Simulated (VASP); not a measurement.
# MoS2 (P6_3/mmc) in VASP: notebook

MoS2 is run at these levels: PBEsol; tasks: single point.

Everything below comes from runs of VASP 6.6.1. Logs are shortened: lines on timing, memory, paths and dates and some standing lists are left out, and cuts for length are marked.

**What was measured.**

From “Multiwavelength excitation Raman Scattering Analysis of bulk and 2 dimensional MoS2: Vibrational properties of atomically thin MoS2 layers”, 2015, arxiv:1506.03228, for a bulk crystal of MoS2 at 300 K: band gap 1.3 eV (indirect).

How close the calculation comes is told below.

### 1 The cell of the first run

Symmetry: P6_3/mmc, No. 194, hexagonal system. Conventional cell: a = 3.204 Å, b = 3.204 Å, c = 12.193 Å, α = 90.00°, β = 90.00°, γ = 120.00°. Mo (site symmetry -6m2) has 6 S at 2.39 Å and 6 Mo at 3.20 Å within 3.3 Å. S (site symmetry 3m) has 3 Mo at 2.39 Å and 7 S at 3.02 to 3.20 Å within 3.3 Å.

### 2 Single point, PBEsol

INCAR

```
SYSTEM = MoS2
PREC = Accurate ; ENCUT = 520
EDIFF = 1E-6 ; ISMEAR = 1
SIGMA = 0.0768 ; LREAL = .False.
LASPH = .True. ; NELM = 80
ALGO = Normal ; ISIF = 2
LWAVE = .False. ; LCHARG = .False.
GGA = PS ; NBANDS = 35
```

KPOINTS

```
regular mesh
0
Gamma
  12 12 2
  0 0 0
```

POSCAR

```
MoS2
1.0
    3.2045000000      0.0000000000      0.0000000000
   -1.6022500000      2.7751784064      0.0000000000
    0.0000000000      0.0000000000     12.1932000000
Mo S
2 4
Direct
    0.3333333333      0.6666666667      0.2500000000
    0.6666666667      0.3333333333      0.7500000000
    0.3333333333      0.6666666667      0.6259932117
    0.6666666667      0.3333333333      0.1259932117
    0.3333333333      0.6666666667      0.8740067883
    0.6666666667      0.3333333333      0.3740067883
```

Potentials or basis: VASP PAW PBE potentials, release 64 (Mo_sv, S).

The run is started by

```console
$ cat potpaw_PBE.64/Mo_sv/POTCAR potpaw_PBE.64/S/POTCAR > POTCAR
$ mpirun -np 1 vasp_std > vasp.out
```

OUTCAR:

```text
SYSTEM = MoS2
   PREC = Accurate
   ENCUT = 520
   EDIFF = 1E-6
   ISMEAR = 1
   LREAL = .False.
   LASPH = .True.
   NELM = 80
   ISIF = 2
   GGA = PS

 ion  position               nearest neighbor table
   1  0.333  0.667  0.250-   4 2.39   6 2.39   4 2.39   6 2.39   4 2.39   6 2.39
   2  0.667  0.333  0.750-   3 2.39   5 2.39   3 2.39   5 2.39   3 2.39   5 2.39
   3  0.333  0.667  0.626-   2 2.39   2 2.39   2 2.39
   4  0.667  0.333  0.126-   1 2.39   1 2.39   1 2.39
   5  0.333  0.667  0.874-   2 2.39   2 2.39   2 2.39
   6  0.667  0.333  0.374-   1 2.39   1 2.39   1 2.39

  LATTYP: Found a hexagonal cell.
 ALAT       =     3.2045000000
 C/A-ratio  =     3.8050241847

  Lattice vectors:

 A1 = (   3.2045000000,   0.0000000000,   0.0000000000)
 A2 = (  -1.6022500000,   2.7751784064,   0.0000000000)
 A3 = (   0.0000000000,   0.0000000000,  12.1932000000)

Analysis of symmetry for initial positions (statically):
=====================================================================
 Subroutine PRICEL returns:
 Original cell was already a primitive cell.

 Routine SETGRP: Setting up the symmetry group for a
 hexagonal supercell.

 Subroutine GETGRP returns: Found 24 space group operations
 (whereof 12 operations were pure point group operations)
 out of a pool of 24 trial point group operations.

The static configuration has the point symmetry D_3d.
 The point group associated with its full space group is D_6h.

Analysis of symmetry for dynamics (positions and initial velocities):
=====================================================================
 Subroutine PRICEL returns:
 Original cell was already a primitive cell.

 Routine SETGRP: Setting up the symmetry group for a
 hexagonal supercell.

 Subroutine GETGRP returns: Found 24 space group operations
 (whereof 12 operations were pure point group operations)
 out of a pool of 24 trial point group operations.

The dynamic configuration has the point symmetry D_3d.
 The point group associated with its full space group is D_6h.

 Subroutine INISYM returns: Found 24 space group operations
 (whereof 12 operations are pure point group operations),
 and found     1 'primitive' translations

----------------------------------------------------------------------------------------

                                     Primitive cell

  volume of cell :     108.4348

  direct lattice vectors                    reciprocal lattice vectors
     3.204500000  0.000000000  0.000000000     0.312061164  0.180168597  0.000000000
    -1.602250000  2.775178406  0.000000000     0.000000000  0.360337194  0.000000000
     0.000000000  0.000000000 12.193200000     0.000000000  0.000000000  0.082012925

  length of vectors
     3.204500000  3.204500000 12.193200000     0.360337194  0.360337194  0.082012925

  position of ions in fractional coordinates (direct lattice)
     0.333333333  0.666666667  0.250000000
     0.666666667  0.333333333  0.750000000
     0.333333333  0.666666667  0.625993212
     0.666666667  0.333333333  0.125993212
     0.333333333  0.666666667  0.874006788
     0.666666667  0.333333333  0.374006788

  ion indices of the primitive-cell ions
   primitive index   ion index
                 1           1
                 2           2
                 3           3
                 4           4
                 5           5
                 6           6

----------------------------------------------------------------------------------------

 KPOINTS: regular mesh

Automatic generation of k-mesh.
 Grid dimensions read from file:
 generate k-points for:   12   12    2

 Generating k-lattice:

  Cartesian coordinates                     Fractional coordinates (reciprocal lattice)
     0.026005097  0.015014050  0.000000000     0.083333333  0.000000000  0.000000000
     0.000000000  0.030028100  0.000000000     0.000000000  0.083333333  0.000000000
     0.000000000  0.000000000  0.041006463     0.000000000  0.000000000  0.500000000

  Length of vectors
     0.030028100  0.030028100  0.041006463

  Shift w.r.t. Gamma in fractional coordinates (k-lattice)
     0.000000000  0.000000000  0.000000000

 Subroutine IBZKPT returns following result:
 ===========================================

 Found     38 irreducible k-points:

 Following reciprocal coordinates:
            Coordinates               Weight
  0.000000  0.000000  0.000000      1.000000
  0.083333  0.000000  0.000000      6.000000
  0.166667  0.000000  0.000000      6.000000
  0.250000  0.000000  0.000000      6.000000
  0.333333  0.000000  0.000000      6.000000
  0.416667  0.000000  0.000000      6.000000
[... 16 lines left out ...]
  0.250000  0.000000  0.500000      6.000000
  0.333333  0.000000  0.500000      6.000000
 [... further k-points ...]
   k-points           NKPTS =     38   k-points in BZ     NKDIM =     38   number of bands    NBANDS=     35
   number of dos      NEDOS =    301   number of ions     NIONS =      6
   total plane-waves  NPLWV =  55296
   dimension x,y,z NGX =    24 NGY =   24 NGZ =   96
   dimension x,y,z NGXF=    48 NGYF=   48 NGZF=  192
   ions per type =               2   4
   NGX,Y,Z   is equivalent  to a cutoff of  12.45, 12.45, 13.09 a.u.
   NGXF,Y,Z  is equivalent  to a cutoff of  24.90, 24.90, 26.18 a.u.
 SYSTEM =  MoS2
   PREC   = accura    normal or accurate (medium, high low for compatibility)
   ISTART =      0    job   : 0-new  1-cont  2-samecut
   ICHARG =      2    charge: 1-file 2-atom 10-const
   ISPIN  =      1    spin polarized calculation?
   LNONCOLLINEAR =      F non collinear calculations
   LSORBIT =      F    spin-orbit coupling
   LASPH  =      T    aspherical Exc in radial PAW
   ENCUT  =  520.0 eV  38.22 Ry    6.18 a.u.   5.96  5.96 22.67*2*pi/ulx,y,z
   NELM   =     80;   NELMIN=  2; NELMDL= -5     # of ELM steps
   EDIFF  = 0.1E-05   stopping-criterion for ELM
   LREAL  =      F    real-space projection
   EDIFFG = 0.1E-04   stopping-criterion for IOM
   NSW    =      0    number of steps for IOM
   IBRION =     -1    ionic relax: 0-MD 1-quasi-New 2-CG
   NFREE  =      0    steps in history (QN), initial steepest desc. (CG)
   ISIF   =      2    stress and relaxation
   ISYM   =      2    0-nonsym 1-usesym 2-fastsym
   POTIM  = 0.5000    time-step for ionic-motion
   TEBEG  =    0.0;   TEEND  =   0.0 temperature during run
   PSTRESS=    0.0 pullay stress
   NELECT =      52.0000    total number of electrons
   NUPDOWN=      -1.0000    fix difference up-down
   EMIN   =  10.00;   EMAX   =-10.00  energy-range for DOS
   EFERMI =   0.00;   METHOD = LEGACY
   ISMEAR =     1;   SIGMA  =   0.08  broadening in eV -4-tet -1-fermi 0-gaus
   EFERMI_NEDOS =   21; number of points for ismear=-14 and -15
   IALGO  =     38    algorithm
   IMIX   =      4    mixing-type and parameters
     AMIX     =   0.40;   BMIX     =  1.00
     AMIX_MAG =   1.60;   BMIX_MAG =  1.00
  volume/ion in A,a.u.               =      18.07       121.96
  Fermi-wavevector in a.u.,A,eV,Ry     =   1.281405  2.421504 22.340740  1.641998
  Thomas-Fermi vector in A             =   2.413776
   LORBIT       =      0    0 simple, 1 ext, 2 COOP (PROOUT), +10 PAW based schemes
   GGA     = PS    functional components
   LHFCALC =     F    Hartree Fock is set to
   AEXX    =    0.0000 exact exchange contribution
   IVDW    =     0    specifies the selected vdW correction
   LEPSILON=     F    determine dielectric tensor
   LRPA    =     F    only Hartree local field effects (RPA)
 non-spin polarized calculation
 Methfessel and Paxton  Order N= 1 SIGMA  =   0.08
  energy-cutoff  :      520.00
  volume of cell :      108.43
 maximum number of plane-waves:      2958
 NGX is ok and might be reduce to    24

 number of electron      52.0000003 magnetization

 Free energy of the ion-electron system (eV)
  ---------------------------------------------------
  ext. energy  EPLUGINS =         0.00000000
  ---------------------------------------------------
  free energy    TOTEN  =       -46.80605723 eV

  energy without entropy =      -46.80607269  energy(sigma->0) =      -46.80606238

 E-fermi :   7.5533     XC(G=0): -10.8959

 val. band max:        7.4886305867   @ k =   0.0000   0.0000   0.0000
 cond. band min:       8.0350772429   @ k =   0.3333   0.3333   0.0000
 fundamental gap:      0.5464466562
 Fermi energy:         7.5532868777

 k-point     1 :       0.0000    0.0000    0.0000
  band No.  band energies     occupation
      1     -54.1661      2.00000
      2     -54.1660      2.00000
      3     -28.3404      2.00000
      4     -28.3403      2.00000
      5     -28.1646      2.00000
      6     -28.1646      2.00000
[... 27 lines left out ...]
     34       9.7963      0.00000
     35      12.4796      0.00000

 k-point     2 :       0.0833    0.0000    0.0000
  band No.  band energies     occupation
      1     -54.1637      2.00000
      2     -54.1637      2.00000
      3     -28.3355      2.00000
      4     -28.3354      2.00000
      5     -28.1896      2.00000
      6     -28.1896      2.00000
[... 27 lines left out ...]
     34       9.6834      0.00000
     35      12.9707      0.00000

 k-point     3 :       0.1667    0.0000    0.0000
  band No.  band energies     occupation
      1     -54.1572      2.00000
      2     -54.1572      2.00000
      3     -28.3221      2.00000
      4     -28.3220      2.00000
      5     -28.2573      2.00000
      6     -28.2573      2.00000
[... 27 lines left out ...]
     34      10.0178      0.00000
     35      14.0318      0.00000

 k-point     4 :       0.2500    0.0000    0.0000
  band No.  band energies     occupation
      1     -54.1483      2.00000
      2     -54.1483      2.00000
      3     -28.3486      2.00000
      4     -28.3486      2.00000
      5     -28.3037      2.00000
      6     -28.3036      2.00000
[... 27 lines left out ...]
     34      10.5405      0.00000
     35      14.6382      0.00000

 k-point     5 :       0.3333    0.0000    0.0000
  band No.  band energies     occupation
      1     -54.1394      2.00000
      2     -54.1394      2.00000
      3     -28.4385      2.00000
      4     -28.4385      2.00000
      5     -28.2853      2.00000
      6     -28.2852      2.00000
[... 638 lines left out ...]
 k-point    22 :       0.1667    0.0000    0.5000
  band No.  band energies     occupation
      1     -54.1572      2.00000
      2     -54.1572      2.00000
      3     -28.3221      2.00000
      4     -28.3221      2.00000
      5     -28.2573      2.00000
      6     -28.2573      2.00000
[... 27 lines left out ...]
     34       9.9674      0.00000
     35      14.1153      0.00000

 k-point    23 :       0.2500    0.0000    0.5000
  band No.  band energies     occupation
      1     -54.1483      2.00000
      2     -54.1483      2.00000
      3     -28.3486      2.00000
      4     -28.3486      2.00000
      5     -28.3037      2.00000
      6     -28.3037      2.00000
[... 27 lines left out ...]
     34      10.4393      0.00000
     35      14.6258      0.00000

 k-point    24 :       0.3333    0.0000    0.5000
  band No.  band energies     occupation
      1     -54.1394      2.00000
      2     -54.1394      2.00000
      3     -28.4385      2.00000
      4     -28.4385      2.00000
      5     -28.2852      2.00000
      6     -28.2852      2.00000
[... 27 lines left out ...]
     34      10.7948      0.00000
     35      13.9455      0.00000

 [... further k-points ...]

------------------------ aborting loop because EDIFF is reached ----------------------------------------

  FORCE on cell =-STRESS in cart. coord.  units (eV):
  Direction    XX          YY          ZZ          XY          YZ          ZX
  --------------------------------------------------------------------------------------
  -------------------------------------------------------------------------------------
  Total       -2.4965038     -2.4965038      3.2586939      0.0000000     -0.0000000      0.0000000
  in kB      -36.8870501    -36.8870501     48.1487773      0.0000000     -0.0000000      0.0000000
  external PRESSURE =      -8.5417743 kB  Pullay stress =       0.0000000 kB

 VOLUME and BASIS-vectors are now :
 -----------------------------------------------------------------------------
  energy-cutoff  :      520.00
  volume of cell :      108.43
      direct lattice vectors                 reciprocal lattice vectors
     3.204500000  0.000000000  0.000000000     0.312061164  0.180168597  0.000000000
    -1.602250000  2.775178406  0.000000000     0.000000000  0.360337194  0.000000000
     0.000000000  0.000000000 12.193200000     0.000000000  0.000000000  0.082012925

 POSITION                                       TOTAL-FORCE (eV/Angst)
 -----------------------------------------------------------------------------------
     -0.00000      1.85012      3.04830        -0.000000      0.000000      0.000000
      1.60225      0.92506      9.14490         0.000000     -0.000000      0.000000
     -0.00000      1.85012      7.63286         0.000000     -0.000000     -0.491401
      1.60225      0.92506      1.53626        -0.000000      0.000000     -0.491401
     -0.00000      1.85012     10.65694         0.000000     -0.000000      0.491401
      1.60225      0.92506      4.56034        -0.000000      0.000000      0.491401
 -----------------------------------------------------------------------------------
    total drift:                                0.000000     -0.000000      0.000000

  FREE ENERGIE OF THE ION-ELECTRON SYSTEM (eV)
  ---------------------------------------------------
  free  energy   TOTEN  =       -46.8060572262 eV

  energy  without entropy=      -46.8060726886  energy(sigma->0) =      -46.80606238
```

Wall time 70 s (1 thread of Intel Xeon Platinum 8488C (Sapphire Rapids), shared host); peak memory 0.28 GiB.

What came out:

* Free energy: -46.8061 eV
* Pressure: -0.9 GPa
* Largest force: 0.491 eV/Å
* Band gap on the k mesh: 0.55 eV (least direct gap 1.47 eV)

Forces on the atoms (eV/Å):
```
Mo   0.000  0.000  0.000
Mo   0.000  0.000  0.000
S    0.000  0.000 -0.491
S    0.000  0.000 -0.491
S    0.000  0.000  0.491
S    0.000  0.000  0.491
```

Caveat: the stress differs along the axes, from -4 to 5 GPa; the PAW data sets were made with another functional, which shifts forces and pressure a little; this functional lacks dispersion, which binds layers or chains, so the pressure and a relaxed spacing across them are unreliable.

[end of part 1 of 2]
